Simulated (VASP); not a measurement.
# AcP (Fm-3m) in VASP: notebook

The runs below take AcP through relaxation of shape and atoms at fixed volume, single point, with r2SCAN.

Everything below comes from runs of VASP 6.6.1. Logs are shortened: lines on timing, memory, paths and dates and some standing lists are left out, and cuts for length are marked.

### 1 The cell of the first run

Symmetry: Fm-3m, No. 225, cubic system. The conventional cell has a = 6.271 Å, b = 6.271 Å, c = 6.271 Å, α = 90.00°, β = 90.00°, γ = 90.00°. Within 4.1 Å of Ac (site symmetry m-3m) lie 6 P at 3.14 Å. P (site symmetry m-3m) has 6 Ac at 3.14 Å within 4.1 Å.

### 2 Relaxation of shape and atoms at fixed volume, r2SCAN (30.82 Å³/atom)

POSCAR reads:

```
AcP
1.0
    2.2170027082      1.2799871103      3.6202966473
   -2.2170027082      1.2799871103      3.6202966473
    0.0000000000     -2.5599742208      3.6202966472
Ac P
1 1
Direct
    0.5000000000      0.5000000000      0.5000000000
    0.0000000000      0.0000000000      0.0000000000
```

INCAR.step1 reads:

```
PREC = Accurate
ENCUT = 600
ISMEAR = 0
SIGMA = 0.05
LREAL = False
LASPH = True
NELM = 100
GGA = PE
ALGO = Normal
EDIFF = 1E-4
LWAVE = True
LCHARG = False
```

INCAR.step2 reads:

```
PREC = Accurate
ENCUT = 600
EDIFF = 1E-6
ISMEAR = 0
SIGMA = 0.05
LREAL = False
LASPH = True
NELM = 100
ALGO = Normal
ISIF = 4
LWAVE = False
LCHARG = False
METAGGA = R2SCAN
LMIXTAU = True
IBRION = 2
NSW = 60
EDIFFG = -0.01
ISTART = 1
```

KPOINTS reads:

```
Automatic mesh
0
Gamma
  10 10 10
```

Potentials or basis: VASP PAW PBE potentials, release 64 (Ac, P).

Launch:

```
$ cat potpaw_PBE.64/Ac/POTCAR potpaw_PBE.64/P/POTCAR > POTCAR
$ cp INCAR.step1 INCAR
$ mpirun -np 1 vasp_std > vasp.out
$ cp INCAR.step2 INCAR
$ mpirun -np 1 vasp_std > vasp.out
```

OUTCAR:

```text
PREC = Accurate
   ENCUT = 600
   EDIFF = 1E-6
   ISMEAR = 0
   LREAL = False
   LASPH = True
   NELM = 100
   ISIF = 4
   METAGGA = R2SCAN
   IBRION = 2
   NSW = 60
   EDIFFG = -0.01
   ISTART = 1

 ion  position               nearest neighbor table
   1  0.500  0.500  0.500-   2 3.14   2 3.14   2 3.14   2 3.14   2 3.14   2 3.14
   2  0.000  0.000  0.000-   1 3.14   1 3.14   1 3.14   1 3.14   1 3.14   1 3.14

  LATTYP: Found a face centered cubic cell.
 ALAT       =     6.2705686864

  Lattice vectors:

 A1 = (   2.2170027082,   1.2799871103,   3.6202966473)
 A2 = (  -2.2170027082,   1.2799871103,   3.6202966473)
 A3 = (   0.0000000000,  -2.5599742208,   3.6202966472)

Analysis of symmetry for initial positions (statically):
=====================================================================
 Subroutine PRICEL returns:
 Original cell was already a primitive cell.

 Routine SETGRP: Setting up the symmetry group for a
 face centered cubic supercell.

 Subroutine GETGRP returns: Found 48 space group operations
 (whereof 48 operations were pure point group operations)
 out of a pool of 48 trial point group operations.

The static configuration has the point symmetry O_h .

Analysis of symmetry for dynamics (positions and initial velocities):
=====================================================================
 Subroutine PRICEL returns:
 Original cell was already a primitive cell.

 Routine SETGRP: Setting up the symmetry group for a
 face centered cubic supercell.

 Subroutine GETGRP returns: Found 48 space group operations
 (whereof 48 operations were pure point group operations)
 out of a pool of 48 trial point group operations.

The dynamic configuration has the point symmetry O_h .

 Subroutine INISYM returns: Found 48 space group operations
 (whereof 48 operations are pure point group operations),
 and found     1 'primitive' translations

----------------------------------------------------------------------------------------

                                     Primitive cell

  volume of cell :      61.6407

  direct lattice vectors                    reciprocal lattice vectors
     2.217002708  1.279987110  3.620296647     0.225529720  0.130209645  0.092073486
    -2.217002708  1.279987110  3.620296647    -0.225529720  0.130209645  0.092073486
     0.000000000 -2.559974221  3.620296647     0.000000000 -0.260419289  0.092073486

  length of vectors
     4.433961640  4.433961640  4.433961640     0.276216822  0.276216822  0.276216822

  position of ions in fractional coordinates (direct lattice)
     0.500000000  0.500000000  0.500000000
     0.000000000  0.000000000  0.000000000

  ion indices of the primitive-cell ions
   primitive index   ion index
                 1           1
                 2           2

----------------------------------------------------------------------------------------

 KPOINTS: Automatic mesh

Automatic generation of k-mesh.
 Grid dimensions read from file:
 generate k-points for:   10   10   10

 Generating k-lattice:

  Cartesian coordinates                     Fractional coordinates (reciprocal lattice)
     0.022552972  0.013020964  0.009207349     0.100000000  0.000000000  0.000000000
    -0.022552972  0.013020964  0.009207349     0.000000000  0.100000000  0.000000000
     0.000000000 -0.026041929  0.009207349    -0.000000000 -0.000000000  0.100000000

  Length of vectors
     0.027621682  0.027621682  0.027621682

  Shift w.r.t. Gamma in fractional coordinates (k-lattice)
     0.000000000  0.000000000  0.000000000

 Subroutine IBZKPT returns following result:
 ===========================================

 Found     47 irreducible k-points:

 Following reciprocal coordinates:
            Coordinates               Weight
  0.000000  0.000000  0.000000      1.000000
  0.100000 -0.000000 -0.000000      8.000000
  0.200000 -0.000000 -0.000000      8.000000
  0.300000  0.000000  0.000000      8.000000
  0.400000 -0.000000  0.000000      8.000000
  0.500000  0.000000 -0.000000      4.000000
[... 16 lines left out ...]
  0.300000  0.300000 -0.000000      6.000000
  0.400000  0.300000  0.000000     24.000000
 [... further k-points ...]
   k-points           NKPTS =     47   k-points in BZ     NKDIM =     47   number of bands    NBANDS=     12
   number of dos      NEDOS =    301   number of ions     NIONS =      2
   total plane-waves  NPLWV =  46656
   dimension x,y,z NGX =    36 NGY =   36 NGZ =   36
   dimension x,y,z NGXF=    72 NGYF=   72 NGZF=   72
   ions per type =               1   1
   NGX,Y,Z   is equivalent  to a cutoff of  13.50, 13.50, 13.50 a.u.
   NGXF,Y,Z  is equivalent  to a cutoff of  27.00, 27.00, 27.00 a.u.
 SYSTEM =  unknown system
   PREC   = accura    normal or accurate (medium, high low for compatibility)
   ISTART =      1    job   : 0-new  1-cont  2-samecut
   ICHARG =      0    charge: 1-file 2-atom 10-const
   ISPIN  =      1    spin polarized calculation?
   LNONCOLLINEAR =      F non collinear calculations
   LSORBIT =      F    spin-orbit coupling
   LASPH  =      T    aspherical Exc in radial PAW
   ENCUT  =  600.0 eV  44.10 Ry    6.64 a.u.   8.86  8.86  8.86*2*pi/ulx,y,z
   NELM   =    100;   NELMIN=  2; NELMDL=  0     # of ELM steps
   EDIFF  = 0.1E-05   stopping-criterion for ELM
   LREAL  =      F    real-space projection
   EDIFFG = -.1E-01   stopping-criterion for IOM
   NSW    =     60    number of steps for IOM
   IBRION =      2    ionic relax: 0-MD 1-quasi-New 2-CG
   NFREE  =      1    steps in history (QN), initial steepest desc. (CG)
   ISIF   =      4    stress and relaxation
   ISYM   =      2    0-nonsym 1-usesym 2-fastsym
   POTIM  = 0.5000    time-step for ionic-motion
   TEBEG  =    0.0;   TEEND  =   0.0 temperature during run
   PSTRESS=    0.0 pullay stress
   NELECT =      16.0000    total number of electrons
   NUPDOWN=      -1.0000    fix difference up-down
   EMIN   =  10.00;   EMAX   =-10.00  energy-range for DOS
   EFERMI =   0.00;   METHOD = LEGACY
   ISMEAR =     0;   SIGMA  =   0.05  broadening in eV -4-tet -1-fermi 0-gaus
   EFERMI_NEDOS =   21; number of points for ismear=-14 and -15
   IALGO  =     38    algorithm
   IMIX   =      4    mixing-type and parameters
     AMIX     =   0.40;   BMIX     =  1.00
     AMIX_MAG =   1.60;   BMIX_MAG =  1.00
  volume/ion in A,a.u.               =      30.82       207.99
  Fermi-wavevector in a.u.,A,eV,Ry     =   1.044301  1.973443 14.838036  1.090565
  Thomas-Fermi vector in A             =   2.179048
   LORBIT       =      0    0 simple, 1 ext, 2 COOP (PROOUT), +10 PAW based schemes
   METAGGA = R2SCAN    functional components
   LHFCALC =     F    Hartree Fock is set to
   AEXX    =    0.0000 exact exchange contribution
   IVDW    =     0    specifies the selected vdW correction
   LEPSILON=     F    determine dielectric tensor
   LRPA    =     F    only Hartree local field effects (RPA)
 conjugate gradient relaxation of ions
 non-spin polarized calculation
 Gauss-broadening in eV      SIGMA  =   0.05
  energy-cutoff  :      600.00
  volume of cell :       61.64
 maximum number of plane-waves:      2085
   NGX = 17   NGY = 17   NGZ = 17

 number of electron      15.9999999 magnetization

 Free energy of the ion-electron system (eV)
  ---------------------------------------------------
  ext. energy  EPLUGINS =         0.00000000
  ---------------------------------------------------
  free energy    TOTEN  =       -81.08771708 eV

  energy without entropy =      -81.08771708  energy(sigma->0) =      -81.08771708

 E-fermi :   5.3939     XC(G=0): -10.0417

 val. band max:        5.2170174167   @ k =   0.0000   0.0000   0.0000
 cond. band min:       5.5710367922   @ k =   0.5000   0.5000  -0.0000
 fundamental gap:      0.3540193756
 Fermi energy:         5.3939404233

 k-point     1 :       0.0000    0.0000    0.0000
  band No.  band energies     occupation
      1     -29.9405      2.00000
      2      -9.1005      2.00000
      3      -9.1004      2.00000
      4      -9.1004      2.00000
      5      -4.3019      2.00000
      6       5.2170      2.00000
      7       5.2170      2.00000
      8       5.2170      2.00000
      9       7.5714      0.00000
     10       7.5714      0.00000
     11       7.5715      0.00000
     12       8.6404      0.00000

 k-point     2 :       0.1000   -0.0000   -0.0000
  band No.  band energies     occupation
      1     -29.9378      2.00000
      2      -9.1987      2.00000
      3      -9.1058      2.00000
      4      -9.1057      2.00000
      5      -4.1402      2.00000
      6       4.7385      2.00000
      7       4.9635      2.00000
      8       4.9635      2.00000
      9       7.5867      0.00000
     10       7.7382      0.00000
     11       7.7383      0.00000
     12       9.0248      0.00000

 k-point     3 :       0.2000   -0.0000   -0.0000
  band No.  band energies     occupation
      1     -29.9307      2.00000
      2      -9.4339      2.00000
      3      -9.1195      2.00000
      4      -9.1194      2.00000
      5      -3.7285      2.00000
      6       3.8218      2.00000
      7       4.4626      2.00000
      8       4.4627      2.00000
      9       7.6690      0.00000
     10       8.1909      0.00000
     11       8.1910      0.00000
     12       9.9546      0.00000

 k-point     4 :       0.3000    0.0000    0.0000
  band No.  band energies     occupation
      1     -29.9220      2.00000
      2      -9.6909      2.00000
      3      -9.1363      2.00000
      4      -9.1362      2.00000
      5      -3.2249      2.00000
      6       2.9455      2.00000
      7       4.0041      2.00000
      8       4.0042      2.00000
      9       7.9970      0.00000
     10       8.8856      0.00000
     11       8.8857      0.00000
     12      11.0038      0.00000

 k-point     5 :       0.4000   -0.0000    0.0000
  band No.  band energies     occupation
      1     -29.9149      2.00000
      2      -9.8786      2.00000
      3      -9.1497      2.00000
      4      -9.1496      2.00000
      5      -2.8036      2.00000
      6       2.3133      2.00000
      7       3.7025      2.00000
      8       3.7026      2.00000
      9       8.6053      0.00000
     10       9.7644      0.00000
     11       9.7645      0.00000
     12      11.2814      0.00000
[... 228 lines left out ...]
      1     -29.9123      2.00000
      2      -9.7477      2.00000
      3      -9.3347      2.00000
      4      -9.1560      2.00000
      5      -3.0301      2.00000
      6       2.6263      2.00000
      7       3.7279      2.00000
      8       4.3440      2.00000
      9       8.5097      0.00000
     10       9.0731      0.00000
     11       9.8829      0.00000
     12      10.2119      0.00000

 k-point    22 :      -0.2000    0.2000    0.0000
  band No.  band energies     occupation
      1     -29.9190      2.00000
      2      -9.6436      2.00000
      3      -9.2780      2.00000
      4      -9.1255      2.00000
      5      -3.2298      2.00000
      6       2.8633      2.00000
      7       3.8241      2.00000
      8       4.5606      2.00000
      9       8.0899      0.00000
     10       8.4962      0.00000
     11       9.4306      0.00000
     12      10.0557      0.00000

 k-point    23 :       0.3000    0.3000   -0.0000
  band No.  band energies     occupation
      1     -29.9160      2.00000
      2      -9.5676      2.00000
      3      -9.2529      2.00000
      4      -9.2529      2.00000
      5      -3.6011      2.00000
      6       3.3049      2.00000
      7       4.9821      2.00000
      8       4.9821      2.00000
      9       6.0458      0.00000
     10       9.3610      0.00000
     11       9.7371      0.00000
     12      10.3413      0.00000

 k-point    24 :       0.4000    0.3000    0.0000
  band No.  band energies     occupation
      1     -29.9105      2.00000
      2      -9.6396      2.00000
      3      -9.2989      2.00000
      4      -9.2759      2.00000
      5      -3.5858      2.00000
      6       3.5540      2.00000
      7       4.6874      2.00000
      8       4.8433      2.00000
      9       6.1737      0.00000
     10       9.8662      0.00000
     11      10.2757      0.00000
     12      10.9535      0.00000

 [... further k-points ...]
[... 5 lines left out ...]
  --------------------------------------------------------------------------------------
  -------------------------------------------------------------------------------------
  Total        0.5157365      0.5157365      0.5157212     -0.0000000      0.0000000     -0.0000000
  in kB       13.4051351     13.4051351     13.4047381     -0.0000000      0.0000000     -0.0000000
  external PRESSURE =      13.4050027 kB  Pullay stress =       0.0000000 kB

 VOLUME and BASIS-vectors are now :
 -----------------------------------------------------------------------------
  energy-cutoff  :      600.00
  volume of cell :       61.64
      direct lattice vectors                 reciprocal lattice vectors
     2.217002708  1.279987110  3.620296647     0.225529720  0.130209645  0.092073486
    -2.217002708  1.279987110  3.620296647    -0.225529720  0.130209645  0.092073486
     0.000000000 -2.559974221  3.620296647     0.000000000 -0.260419289  0.092073486

 POSITION                                       TOTAL-FORCE (eV/Angst)
 -----------------------------------------------------------------------------------
      0.00000     -0.00000      5.43044        -0.000000      0.000000      0.000000
      0.00000      0.00000      0.00000         0.000000     -0.000000     -0.000000
 -----------------------------------------------------------------------------------
    total drift:                                0.000000     -0.000000      0.000000

  FREE ENERGIE OF THE ION-ELECTRON SYSTEM (eV)
  ---------------------------------------------------
  free  energy   TOTEN  =       -81.0877170788 eV

  energy  without entropy=      -81.0877170782  energy(sigma->0) =      -81.08771708

 reached required accuracy - stopping structural energy minimisation
```

It took 82 s on 1 thread of Intel Xeon 6975P-C (Granite Rapids), shared host; peak memory 0.26 GiB.

What came out:

| Quantity | Value |
| --- | --- |
| Free energy | -81.0877 eV |
| Pressure after relaxing | 1.3 GPa |
| Band gap on the k mesh | 0.35 eV (least direct gap 0.46 eV) |

Final structure:
```cif
data_structure
_symmetry_space_group_name_H-M 'P 1'
_symmetry_Int_Tables_number 1
_cell_length_a 4.4340
_cell_length_b 4.4340
_cell_length_c 4.4340
_cell_angle_alpha 60.001
_cell_angle_beta 60.001
_cell_angle_gamma 60.001
_cell_volume 61.64
loop_
_atom_site_label
_atom_site_type_symbol
_atom_site_fract_x
_atom_site_fract_y
_atom_site_fract_z
_atom_site_occupancy
Ac1 Ac 0.50000 0.50000 0.50000 1
P1 P 0.00000 0.00000 0.00000 1
```

Levels at points of the mesh, in eV from the valence-band top:
```tsv
k point	band 4	band 5	band 6	band 7	band 8	band 9	band 10	band 11	band 12
(0.00, 0.00, 0.00)	-14.32	-9.52	0.00	0.00	0.00	2.35	2.35	2.35	3.42
(0.50, 0.00, 0.00)	-14.37	-7.85	-3.14	-1.62	-1.62	3.89	5.41	5.43	5.43
(0.50, 0.50, 0.00)	-14.55	-9.10	-0.64	-0.11	-0.11	0.35	4.79	5.43	6.18
```

Caveat: the relaxation stopped at its first step, so nothing moved; the PAW data sets were made with another functional, which shifts forces and pressure a little; spin-orbit coupling is left out, which moves the levels of the heavy elements. A k mesh can miss the band edges.

[end of part 1 of 2]
